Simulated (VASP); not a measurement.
# Pb (P6_3mc) in VASP: single point with PBE

Aim: the single point of Pb with PBE.

Program: VASP 6.6.1. These are calculated values, not measurements. Logs are shortened: lines on timing, memory, paths and dates and some standing lists are left out, and cuts for length are marked.

## (1) The cell of the first run

It takes space group P6_3mc (No. 186, hexagonal). The conventional cell has a = 3.610 Å, b = 3.610 Å, c = 10.741 Å, α = 90.00°, β = 90.00°, γ = 120.00°. Pb (site symmetry 3m) has 12 Pb at 3.18 to 3.62 Å within 4.2 Å. Pb (site symmetry 3m) has 12 Pb at 3.18 to 3.62 Å within 4.2 Å.

## (2) Single point, PBE (strained and its atoms moved)

Contents of INCAR:

```
PREC = Accurate
ENCUT = 520
EDIFF = 1E-6
ISMEAR = 0
SIGMA = 0.1
LREAL = False
LASPH = True
NELM = 60
ALGO = Fast
ISIF = 2
LWAVE = False
LCHARG = False
GGA = PE
NBANDS = 36
```

Contents of KPOINTS:

```
regular mesh
0
Gamma
  15 15 4
```

Contents of POSCAR:

```
Pb
1.0
    3.6104311635      0.0000000000      0.0000000000
   -1.8052155817      3.1267251062      0.0000000000
    0.0000000000      0.0000000000     10.7413838521
Pb
4
Direct
    0.0000000000      0.0000000000     -0.0130488773
    0.3333333300      0.6666666700      0.2630488773
    0.0000000000      0.0000000000      0.4869511227
    0.6666666700      0.3333333300      0.7630488773
```

Potentials or basis: VASP PAW PBE potentials, release 64 (Pb_d).

Run with:

```bash
cat potpaw_PBE.64/Pb_d/POTCAR > POTCAR
mpirun -np 1 vasp_std > vasp.out
```

OUTCAR:

```text
PREC = Accurate
   ENCUT = 520
   EDIFF = 1E-6
   ISMEAR = 0
   LREAL = False
   LASPH = True
   NELM = 60
   ISIF = 2
   GGA = PE

 ion  position               nearest neighbor table
   1  0.000  0.000  0.987-   4 3.18   4 3.18   4 3.18   2 3.62   2 3.62   2 3.62
   2  0.333  0.667  0.263-   3 3.18   3 3.18   3 3.18   1 3.62   1 3.62   1 3.62
   3  0.000  0.000  0.487-   2 3.18   2 3.18   2 3.18   4 3.62   4 3.62   4 3.62
   4  0.667  0.333  0.763-   1 3.18   1 3.18   1 3.18   3 3.62   3 3.62   3 3.62

  LATTYP: Found a hexagonal cell.
 ALAT       =     3.6104311635
 C/A-ratio  =     2.9750972573

  Lattice vectors:

 A1 = (   3.6104311635,   0.0000000000,   0.0000000000)
 A2 = (  -1.8052155817,   3.1267251062,   0.0000000000)
 A3 = (   0.0000000000,   0.0000000000,  10.7413838521)

Analysis of symmetry for initial positions (statically):
=====================================================================
 Subroutine PRICEL returns:
 Original cell was already a primitive cell.

 Routine SETGRP: Setting up the symmetry group for a
 hexagonal supercell.

 Subroutine GETGRP returns: Found 12 space group operations
 (whereof  6 operations were pure point group operations)
 out of a pool of 24 trial point group operations.

The static configuration has the point symmetry C_3v.
 The point group associated with its full space group is C_6v.

Analysis of symmetry for dynamics (positions and initial velocities):
=====================================================================
 Subroutine PRICEL returns:
 Original cell was already a primitive cell.

 Routine SETGRP: Setting up the symmetry group for a
 hexagonal supercell.

 Subroutine GETGRP returns: Found 12 space group operations
 (whereof  6 operations were pure point group operations)
 out of a pool of 24 trial point group operations.

The dynamic configuration has the point symmetry C_3v.
 The point group associated with its full space group is C_6v.

 Subroutine INISYM returns: Found 12 space group operations
 (whereof  6 operations are pure point group operations),
 and found     1 'primitive' translations

----------------------------------------------------------------------------------------

                                     Primitive cell

  volume of cell :     121.2576

  direct lattice vectors                    reciprocal lattice vectors
     3.610431163  0.000000000  0.000000000     0.276975229  0.159911723  0.000000000
    -1.805215582  3.126725106  0.000000000     0.000000000  0.319823447  0.000000000
     0.000000000  0.000000000 10.741383852     0.000000000  0.000000000  0.093097874

  length of vectors
     3.610431163  3.610431163 10.741383852     0.319823447  0.319823447  0.093097874

  position of ions in fractional coordinates (direct lattice)
     0.000000000  0.000000000  0.986951123
     0.333333330  0.666666670  0.263048877
     0.000000000  0.000000000  0.486951123
     0.666666670  0.333333330  0.763048877

  ion indices of the primitive-cell ions
   primitive index   ion index
                 1           1
                 2           2
                 3           3
                 4           4

----------------------------------------------------------------------------------------

 KPOINTS: regular mesh

Automatic generation of k-mesh.
 Grid dimensions read from file:
 generate k-points for:   15   15    4

 Generating k-lattice:

  Cartesian coordinates                     Fractional coordinates (reciprocal lattice)
     0.018465015  0.010660782  0.000000000     0.066666667 -0.000000000  0.000000000
     0.000000000  0.021321563  0.000000000     0.000000000  0.066666667  0.000000000
     0.000000000  0.000000000  0.023274468     0.000000000  0.000000000  0.250000000

  Length of vectors
     0.021321563  0.021321563  0.023274468

  Shift w.r.t. Gamma in fractional coordinates (k-lattice)
     0.000000000  0.000000000  0.000000000

 Subroutine IBZKPT returns following result:
 ===========================================

 Found     81 irreducible k-points:

 Following reciprocal coordinates:
            Coordinates               Weight
  0.000000  0.000000  0.000000      1.000000
  0.066667  0.000000  0.000000      6.000000
  0.133333  0.000000  0.000000      6.000000
  0.200000 -0.000000  0.000000      6.000000
  0.266667  0.000000  0.000000      6.000000
  0.333333  0.000000  0.000000      6.000000
[... 16 lines left out ...]
  0.333333  0.200000  0.000000     12.000000
  0.400000  0.200000  0.000000      6.000000
 [... further k-points ...]
   k-points           NKPTS =     81   k-points in BZ     NKDIM =     81   number of bands    NBANDS=     36
   number of dos      NEDOS =    301   number of ions     NIONS =      4
   total plane-waves  NPLWV =  62720
   dimension x,y,z NGX =    28 NGY =   28 NGZ =   80
   dimension x,y,z NGXF=    56 NGYF=   56 NGZF=  160
   ions per type =               4
   NGX,Y,Z   is equivalent  to a cutoff of  12.89, 12.89, 12.38 a.u.
   NGXF,Y,Z  is equivalent  to a cutoff of  25.79, 25.79, 24.76 a.u.
 SYSTEM =  unknown system
   PREC   = accura    normal or accurate (medium, high low for compatibility)
   ISTART =      0    job   : 0-new  1-cont  2-samecut
   ICHARG =      2    charge: 1-file 2-atom 10-const
   ISPIN  =      1    spin polarized calculation?
   LNONCOLLINEAR =      F non collinear calculations
   LSORBIT =      F    spin-orbit coupling
   LASPH  =      T    aspherical Exc in radial PAW
   ENCUT  =  520.0 eV  38.22 Ry    6.18 a.u.   6.71  6.71 19.97*2*pi/ulx,y,z
   NELM   =     60;   NELMIN=  2; NELMDL= -5     # of ELM steps
   EDIFF  = 0.1E-05   stopping-criterion for ELM
   LREAL  =      F    real-space projection
   EDIFFG = 0.1E-04   stopping-criterion for IOM
   NSW    =      0    number of steps for IOM
   IBRION =     -1    ionic relax: 0-MD 1-quasi-New 2-CG
   NFREE  =      0    steps in history (QN), initial steepest desc. (CG)
   ISIF   =      2    stress and relaxation
   ISYM   =      2    0-nonsym 1-usesym 2-fastsym
   POTIM  = 0.5000    time-step for ionic-motion
   TEBEG  =    0.0;   TEEND  =   0.0 temperature during run
   PSTRESS=    0.0 pullay stress
   NELECT =      56.0000    total number of electrons
   NUPDOWN=      -1.0000    fix difference up-down
   EMIN   =  10.00;   EMAX   =-10.00  energy-range for DOS
   EFERMI =   0.00;   METHOD = LEGACY
   ISMEAR =     0;   SIGMA  =   0.10  broadening in eV -4-tet -1-fermi 0-gaus
   EFERMI_NEDOS =   21; number of points for ismear=-14 and -15
   IALGO  =     68    algorithm
   IMIX   =      4    mixing-type and parameters
     AMIX     =   0.40;   BMIX     =  1.00
     AMIX_MAG =   1.60;   BMIX_MAG =  1.00
  volume/ion in A,a.u.               =      30.31       204.57
  Fermi-wavevector in a.u.,A,eV,Ry     =   1.265419  2.391296 21.786824  1.601286
  Thomas-Fermi vector in A             =   2.398674
   LORBIT       =      0    0 simple, 1 ext, 2 COOP (PROOUT), +10 PAW based schemes
   GGA     = PE    functional components
   LHFCALC =     F    Hartree Fock is set to
   AEXX    =    0.0000 exact exchange contribution
   IVDW    =     0    specifies the selected vdW correction
   LEPSILON=     F    determine dielectric tensor
   LRPA    =     F    only Hartree local field effects (RPA)
 non-spin polarized calculation
 RMM-DIIS sequential band-by-band and
 Gauss-broadening in eV      SIGMA  =   0.10
  energy-cutoff  :      520.00
  volume of cell :      121.26
 maximum number of plane-waves:      3296
 NGX is ok and might be reduce to    28

 number of electron      56.0000005 magnetization

 Free energy of the ion-electron system (eV)
  ---------------------------------------------------
  ext. energy  EPLUGINS =         0.00000000
  ---------------------------------------------------
  free energy    TOTEN  =       -13.84020863 eV

  energy without entropy =      -13.82486886  energy(sigma->0) =      -13.83253875

 E-fermi :   7.2623     XC(G=0): -10.1537

 val. band max:        7.2621834372   @ k =   0.2000   0.1333   0.2500
 cond. band min:       7.2642794485   @ k =   0.1333   0.0000   0.2500
 fundamental gap:      0.0020960113
 Fermi energy:         7.2623336245

 k-point     1 :       0.0000    0.0000    0.0000
  band No.  band energies     occupation
      1      -9.8968      2.00000
      2      -9.8968      2.00000
      3      -9.8701      2.00000
      4      -9.8651      2.00000
      5      -9.8651      2.00000
      6      -9.8573      2.00000
[... 28 lines left out ...]
     35      13.9428      0.00000
     36      14.6177      0.00000

 k-point     2 :       0.0667    0.0000    0.0000
  band No.  band energies     occupation
      1      -9.9045      2.00000
      2      -9.8943      2.00000
      3      -9.8894      2.00000
      4      -9.8608      2.00000
      5      -9.8583      2.00000
      6      -9.8345      2.00000
[... 28 lines left out ...]
     35      14.1065      0.00000
     36      14.8170      0.00000

 k-point     3 :       0.1333    0.0000    0.0000
  band No.  band energies     occupation
      1      -9.9167      2.00000
      2      -9.9131      2.00000
      3      -9.8891      2.00000
      4      -9.8521      2.00000
      5      -9.8505      2.00000
      6      -9.8183      2.00000
[... 28 lines left out ...]
     35      14.2705      0.00000
     36      14.2995      0.00000
[... 742 lines left out ...]
 k-point    23 :       0.3333    0.2000    0.0000
  band No.  band energies     occupation
      1      -9.9476      2.00000
      2      -9.9409      2.00000
      3      -9.9206      2.00000
      4      -9.8921      2.00000
      5      -9.8420      2.00000
      6      -9.8264      2.00000
[... 28 lines left out ...]
     35      11.4763      0.00000
     36      12.7259      0.00000

 k-point    24 :       0.4000    0.2000    0.0000
  band No.  band energies     occupation
      1      -9.9463      2.00000
      2      -9.9455      2.00000
      3      -9.9217      2.00000
      4      -9.8930      2.00000
      5      -9.8479      2.00000
      6      -9.8190      2.00000
[... 28 lines left out ...]
     35      11.4875      0.00000
     36      12.8915      0.00000

 [... further k-points ...]

------------------------ aborting loop because EDIFF is reached ----------------------------------------

  FORCE on cell =-STRESS in cart. coord.  units (eV):
  Direction    XX          YY          ZZ          XY          YZ          ZX
  --------------------------------------------------------------------------------------
  -------------------------------------------------------------------------------------
  Total        2.2985562      2.2985562      5.1765594      0.0000000     -0.0000000      0.0000000
  in kB       30.3708331     30.3708331     68.3979012      0.0000000     -0.0000000      0.0000000
  external PRESSURE =      43.0465225 kB  Pullay stress =       0.0000000 kB

 VOLUME and BASIS-vectors are now :
 -----------------------------------------------------------------------------
  energy-cutoff  :      520.00
  volume of cell :      121.26
      direct lattice vectors                 reciprocal lattice vectors
     3.610431163  0.000000000  0.000000000     0.276975229  0.159911723  0.000000000
    -1.805215582  3.126725106  0.000000000     0.000000000  0.319823447  0.000000000
     0.000000000  0.000000000 10.741383852     0.000000000  0.000000000  0.093097874

 POSITION                                       TOTAL-FORCE (eV/Angst)
 -----------------------------------------------------------------------------------
      0.00000      0.00000     10.60122         0.000000     -0.000000      0.863389
     -0.00000      2.08448      2.82551        -0.000000      0.000000     -0.863389
      0.00000      0.00000      5.23053         0.000000      0.000000      0.863389
      1.80522      1.04224      8.19620         0.000000      0.000000     -0.863389
 -----------------------------------------------------------------------------------
    total drift:                                0.000000      0.000000     -0.000415

  FREE ENERGIE OF THE ION-ELECTRON SYSTEM (eV)
  ---------------------------------------------------
  free  energy   TOTEN  =       -13.8402086302 eV

  energy  without entropy=      -13.8248688639  energy(sigma->0) =      -13.83253875
```

It took 14 min on 1 thread of Intel Xeon 8259CL, shared host; peak memory 0.41 GiB.

What came out:

* Free energy: -13.8402 eV
* Pressure: 4.3 GPa
* Largest force: 0.863 eV/Å
* Band gap on the k mesh: zero (bands 28 and 29 overlap by 6.76 eV)

Forces in eV/Å, atoms in the order of the input:
```
Pb   0.000  0.000  0.863
Pb   0.000  0.000 -0.863
Pb   0.000  0.000  0.863
Pb   0.000  0.000 -0.863
```

Levels at points of the mesh, in eV from the Fermi level:
| k point | band 25 | band 26 | band 27 | band 28 | band 29 | band 30 | band 31 | band 32 |
| --- | --- | --- | --- | --- | --- | --- | --- | --- |
| (0.00, 0.00, 0.00) | -3.81 | 1.44 | 2.49 | 4.47 | 4.47 | 5.09 | 5.09 | 5.88 |
| (0.00, 0.00, 0.50) | -1.77 | -1.77 | 4.70 | 4.70 | 4.70 | 4.70 | 6.00 | 6.00 |

Caveat: the cell differs from its parent crystal (strained and its atoms moved); the cell stands under pressure; spin-orbit coupling is left out, which moves the levels of the heavy elements.
